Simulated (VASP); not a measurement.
# Rh (Fm-3m) in VASP: relaxation of cell and atoms with PBE

Aim: the relaxation of cell and atoms of Rh with PBE.

All numbers are computed with VASP 6.6.1; they aren't measurements. Logs are shortened: lines on timing, memory, paths and dates and some standing lists are left out, and cuts for length are marked.

## Step 1: The cell of the first run

Symmetry: Fm-3m, No. 225, cubic system. The conventional cell has a = 3.830 Å, b = 3.830 Å, c = 3.830 Å, α = 90.00°, β = 90.00°, γ = 90.00°. Within 3.6 Å of Rh (site symmetry m-3m) lie 12 Rh at 2.71 Å.

## Step 2: Relaxation of cell and atoms, PBE

Contents of INCAR:

```
  PREC = Accurate
  ENCUT = 500
  EDIFF = 1E-7
  ISMEAR = -1
  SIGMA = 0.05
  LREAL = False
  LASPH = True
  NELM = 120
  ALGO = Normal
  ISIF = 3
  LWAVE = False
  LCHARG = False
  GGA = PE
  IBRION = 2
  NSW = 60
  EDIFFG = -0.005
  GGA_COMPAT = False
  NELMIN = 4
```

Contents of KPOINTS:

```
Automatic mesh
0
Gamma
  17 17 17
```

Contents of POSCAR:

```
Rh
1.0
    0.0000000000      1.9152057761      1.9152057761
    1.9152057761      0.0000000000      1.9152057761
    1.9152057761      1.9152057761      0.0000000000
Rh
1
Direct
    0.0000000000      0.0000000000      0.0000000000
```

Potentials or basis: VASP PAW PBE potentials, release 64 (Rh_pv).

On the command line:

```bash
cat potpaw_PBE.64/Rh_pv/POTCAR > POTCAR
mpirun -np 1 vasp_std > vasp.out
```

OUTCAR:

```text
PREC = Accurate
   ENCUT = 500
   EDIFF = 1E-7
   ISMEAR = -1
   LREAL = False
   LASPH = True
   NELM = 120
   ISIF = 3
   GGA = PE
   IBRION = 2
   NSW = 60
   EDIFFG = -0.005
   NELMIN = 4

 ion  position               nearest neighbor table
   1  0.000  0.000  0.000-

  LATTYP: Found a face centered cubic cell.
 ALAT       =     3.8304115522

  Lattice vectors:

 A1 = (   0.0000000000,   1.9152057761,   1.9152057761)
 A2 = (   1.9152057761,   0.0000000000,   1.9152057761)
 A3 = (   1.9152057761,   1.9152057761,   0.0000000000)

Analysis of symmetry for initial positions (statically):
=====================================================================
 Subroutine PRICEL returns:
 Original cell was already a primitive cell.

 Routine SETGRP: Setting up the symmetry group for a
 face centered cubic supercell.

 Subroutine GETGRP returns: Found 48 space group operations
 (whereof 48 operations were pure point group operations)
 out of a pool of 48 trial point group operations.

The static configuration has the point symmetry O_h .

Analysis of symmetry for dynamics (positions and initial velocities):
=====================================================================
 Subroutine PRICEL returns:
 Original cell was already a primitive cell.

 Routine SETGRP: Setting up the symmetry group for a
 face centered cubic supercell.

 Subroutine GETGRP returns: Found 48 space group operations
 (whereof 48 operations were pure point group operations)
 out of a pool of 48 trial point group operations.

The dynamic configuration has the point symmetry O_h .

 Subroutine INISYM returns: Found 48 space group operations
 (whereof 48 operations are pure point group operations),
 and found     1 'primitive' translations

----------------------------------------------------------------------------------------

                                     Primitive cell

  volume of cell :      14.0500

  direct lattice vectors                    reciprocal lattice vectors
     0.000000000  1.915205776  1.915205776    -0.261068553  0.261068553  0.261068553
     1.915205776  0.000000000  1.915205776     0.261068553 -0.261068553  0.261068553
     1.915205776  1.915205776  0.000000000     0.261068553  0.261068553 -0.261068553

  length of vectors
     2.708509983  2.708509983  2.708509983     0.452183997  0.452183997  0.452183997

  position of ions in fractional coordinates (direct lattice)
     0.000000000  0.000000000  0.000000000

  ion indices of the primitive-cell ions
   primitive index   ion index
                 1           1

----------------------------------------------------------------------------------------

 KPOINTS: Automatic mesh

Automatic generation of k-mesh.
 Grid dimensions read from file:
 generate k-points for:   17   17   17

 Generating k-lattice:

  Cartesian coordinates                     Fractional coordinates (reciprocal lattice)
    -0.015356974  0.015356974  0.015356974     0.058823529  0.000000000  0.000000000
     0.015356974 -0.015356974  0.015356974     0.000000000  0.058823529  0.000000000
     0.015356974  0.015356974 -0.015356974     0.000000000  0.000000000  0.058823529

  Length of vectors
     0.026599059  0.026599059  0.026599059

  Shift w.r.t. Gamma in fractional coordinates (k-lattice)
     0.000000000  0.000000000  0.000000000

 Subroutine IBZKPT returns following result:
 ===========================================

 Found    165 irreducible k-points:

 Following reciprocal coordinates:
            Coordinates               Weight
  0.000000  0.000000  0.000000      1.000000
  0.058824  0.000000  0.000000      8.000000
  0.117647  0.000000  0.000000      8.000000
  0.176471  0.000000  0.000000      8.000000
  0.235294  0.000000  0.000000      8.000000
  0.294118  0.000000  0.000000      8.000000
[... 16 lines left out ...]
 -0.176471  0.058824  0.000000     24.000000
 -0.117647  0.058824  0.000000     24.000000
 [... further k-points ...]
   k-points           NKPTS =    165   k-points in BZ     NKDIM =    165   number of bands    NBANDS=     11
   number of dos      NEDOS =    301   number of ions     NIONS =      1
   total plane-waves  NPLWV =   8000
   dimension x,y,z NGX =    20 NGY =   20 NGZ =   20
   dimension x,y,z NGXF=    40 NGYF=   40 NGZF=   40
   ions per type =               1
   NGX,Y,Z   is equivalent  to a cutoff of  12.28, 12.28, 12.28 a.u.
   NGXF,Y,Z  is equivalent  to a cutoff of  24.55, 24.55, 24.55 a.u.
 SYSTEM =  unknown system
   PREC   = accura    normal or accurate (medium, high low for compatibility)
   ISTART =      0    job   : 0-new  1-cont  2-samecut
   ICHARG =      2    charge: 1-file 2-atom 10-const
   ISPIN  =      1    spin polarized calculation?
   LNONCOLLINEAR =      F non collinear calculations
   LSORBIT =      F    spin-orbit coupling
   LASPH  =      T    aspherical Exc in radial PAW
   ENCUT  =  500.0 eV  36.75 Ry    6.06 a.u.   4.94  4.94  4.94*2*pi/ulx,y,z
   NELM   =    120;   NELMIN=  4; NELMDL= -5     # of ELM steps
   EDIFF  = 0.1E-06   stopping-criterion for ELM
   LREAL  =      F    real-space projection
   EDIFFG = -.5E-02   stopping-criterion for IOM
   NSW    =     60    number of steps for IOM
   IBRION =      2    ionic relax: 0-MD 1-quasi-New 2-CG
   NFREE  =      1    steps in history (QN), initial steepest desc. (CG)
   ISIF   =      3    stress and relaxation
   ISYM   =      2    0-nonsym 1-usesym 2-fastsym
   POTIM  = 0.5000    time-step for ionic-motion
   TEBEG  =    0.0;   TEEND  =   0.0 temperature during run
   PSTRESS=    0.0 pullay stress
   NELECT =      15.0000    total number of electrons
   NUPDOWN=      -1.0000    fix difference up-down
   EMIN   =  10.00;   EMAX   =-10.00  energy-range for DOS
   EFERMI =   0.00;   METHOD = LEGACY
   ISMEAR =    -1;   SIGMA  =   0.05  broadening in eV -4-tet -1-fermi 0-gaus
   EFERMI_NEDOS =   21; number of points for ismear=-14 and -15
   IALGO  =     38    algorithm
   IMIX   =      4    mixing-type and parameters
     AMIX     =   0.40;   BMIX     =  1.00
     AMIX_MAG =   1.60;   BMIX_MAG =  1.00
  volume/ion in A,a.u.               =      14.05        94.81
  Fermi-wavevector in a.u.,A,eV,Ry     =   1.673195  3.161879 38.090604  2.799580
  Thomas-Fermi vector in A             =   2.758209
   LORBIT       =      0    0 simple, 1 ext, 2 COOP (PROOUT), +10 PAW based schemes
   GGA     = PE    functional components
   LHFCALC =     F    Hartree Fock is set to
   AEXX    =    0.0000 exact exchange contribution
   IVDW    =     0    specifies the selected vdW correction
   LEPSILON=     F    determine dielectric tensor
   LRPA    =     F    only Hartree local field effects (RPA)
 conjugate gradient relaxation of ions
 non-spin polarized calculation
  energy-cutoff  :      500.00
  volume of cell :       14.05
 maximum number of plane-waves:       369
   NGX =  9   NGY =  9   NGZ =  9

 number of electron      15.0000003 magnetization

 Free energy of the ion-electron system (eV)
  ---------------------------------------------------
  ext. energy  EPLUGINS =         0.00000000
  ---------------------------------------------------
  free energy    TOTEN  =        -7.26547659 eV

  energy without entropy =       -7.25625915  energy(sigma->0) =       -7.26086787

 E-fermi :  11.5114     XC(G=0): -13.8917

 val. band max:       11.4952217474   @ k =   0.4118   0.2353   0.0588
 cond. band min:      11.5249861178   @ k =   0.4118   0.2941   0.0588
 fundamental gap:      0.0297643704
 Fermi energy:        11.5114231481

 k-point     1 :       0.0000    0.0000    0.0000
  band No.  band energies     occupation
      1     -34.8285      2.00000
      2     -34.8285      2.00000
      3     -34.8285      2.00000
      4       3.7105      2.00000
      5       8.5365      2.00000
      6       8.5365      2.00000
      7       8.5365      2.00000
      8      10.5521      2.00000
      9      10.5521      2.00000
     10      27.5189      0.00000
     11      32.1142      0.00000

 k-point     2 :       0.0588    0.0000    0.0000
  band No.  band energies     occupation
      1     -34.8522      2.00000
      2     -34.8317      2.00000
      3     -34.8317      2.00000
      4       3.8473      2.00000
      5       8.4769      2.00000
      6       8.5895      2.00000
      7       8.5895      2.00000
      8      10.5228      2.00000
      9      10.5228      2.00000
     10      27.7128      0.00000
     11      32.0739      0.00000

 k-point     3 :       0.1176    0.0000    0.0000
  band No.  band energies     occupation
      1     -34.9198      2.00000
      2     -34.8409      2.00000
      3     -34.8409      2.00000
      4       4.2380      2.00000
      5       8.3312      2.00000
      6       8.7251      2.00000
      7       8.7251      2.00000
      8      10.4633      2.00000
      9      10.4633      2.00000
     10      28.2174      0.00000
     11      30.5168      0.00000

 k-point     4 :       0.1765    0.0000    0.0000
  band No.  band energies     occupation
      1     -35.0213      2.00000
      2     -34.8548      2.00000
      3     -34.8548      2.00000
      4       4.8076      2.00000
      5       8.2060      2.00000
      6       8.8652      2.00000
      7       8.8652      2.00000
      8      10.4627      2.00000
      9      10.4627      2.00000
     10      28.5535      0.00000
     11      29.0198      0.00000
[... 239 lines left out ...]
 k-point    22 :      -0.2353    0.0588    0.0000
  band No.  band energies     occupation
      1     -35.1856      2.00000
      2     -34.9021      2.00000
      3     -34.8701      2.00000
      4       5.6311      2.00000
      5       8.2745      2.00000
      6       8.8964      2.00000
      7       8.9593      2.00000
      8      10.4280      2.00000
      9      11.1545      1.99841
     10      26.3811      0.00000
     11      29.0657      0.00000

 k-point    23 :      -0.1765    0.0588    0.0000
  band No.  band energies     occupation
      1     -35.0659      2.00000
      2     -34.8828      2.00000
      3     -34.8536      2.00000
      4       5.1224      2.00000
      5       8.0856      2.00000
      6       8.9390      2.00000
      7       8.9643      2.00000
      8      10.2145      2.00000
      9      10.7986      2.00000
     10      28.1544      0.00000
     11      29.1246      0.00000

 k-point    24 :      -0.1176    0.0588    0.0000
  band No.  band energies     occupation
      1     -34.9605      2.00000
      2     -34.8636      2.00000
      3     -34.8406      2.00000
      4       4.5275      2.00000
      5       8.1917      2.00000
      6       8.8199      2.00000
      7       8.8558      2.00000
      8      10.2501      2.00000
      9      10.6279      2.00000
     10      28.5535      0.00000
     11      29.9121      0.00000

 [... further k-points ...]
[... 5 lines left out ...]
  --------------------------------------------------------------------------------------
  -------------------------------------------------------------------------------------
  Total        0.0005612      0.0005612      0.0005612      0.0000000      0.0000000      0.0000000
  in kB        0.0639979      0.0639979      0.0639979      0.0000000      0.0000000      0.0000000
  external PRESSURE =       0.0639979 kB  Pullay stress =       0.0000000 kB

 VOLUME and BASIS-vectors are now :
 -----------------------------------------------------------------------------
  energy-cutoff  :      500.00
  volume of cell :       14.05
      direct lattice vectors                 reciprocal lattice vectors
     0.000000000  1.915205776  1.915205776    -0.261068553  0.261068553  0.261068553
     1.915205776  0.000000000  1.915205776     0.261068553 -0.261068553  0.261068553
     1.915205776  1.915205776  0.000000000     0.261068553  0.261068553 -0.261068553

 POSITION                                       TOTAL-FORCE (eV/Angst)
 -----------------------------------------------------------------------------------
      0.00000      0.00000      0.00000         0.000000      0.000000      0.000000
 -----------------------------------------------------------------------------------
    total drift:                                0.000000      0.000000      0.000000

  FREE ENERGIE OF THE ION-ELECTRON SYSTEM (eV)
  ---------------------------------------------------
  free  energy   TOTEN  =        -7.2654765883 eV

  energy  without entropy=       -7.2562591470  energy(sigma->0) =       -7.26086787

 reached required accuracy - stopping structural energy minimisation
```

Wall time 18 s (1 thread of Intel Xeon 8481C, shared host); peak memory 0.14 GiB.

What came out:

```yaml
Free_energy: -7.2655 eV
Pressure_after_relaxing: 0.0 GPa
Band_gap_on_the_k_mesh: zero (an odd number of electrons rules out a gap without spin polarisation)
```

Final structure:
```yaml
crystal:
  lattice:
    - [0.00000, 1.91521, 1.91521]
    - [1.91521, 0.00000, 1.91521]
    - [1.91521, 1.91521, 0.00000]
  atoms:
    - { symbol: Rh, position: [0.00000, 0.00000, 0.00000] }
```

Levels at points of the mesh, in eV from the Fermi level:
```tsv
k point	band 4	band 5	band 6	band 7	band 8	band 9	band 10	band 11
(0.00, 0.00, 0.00)	-7.80	-2.97	-2.97	-2.97	-0.96	-0.96	16.01	20.60
```

The gap in the log of VASP goes by the Fermi energy; the results here count the filled bands.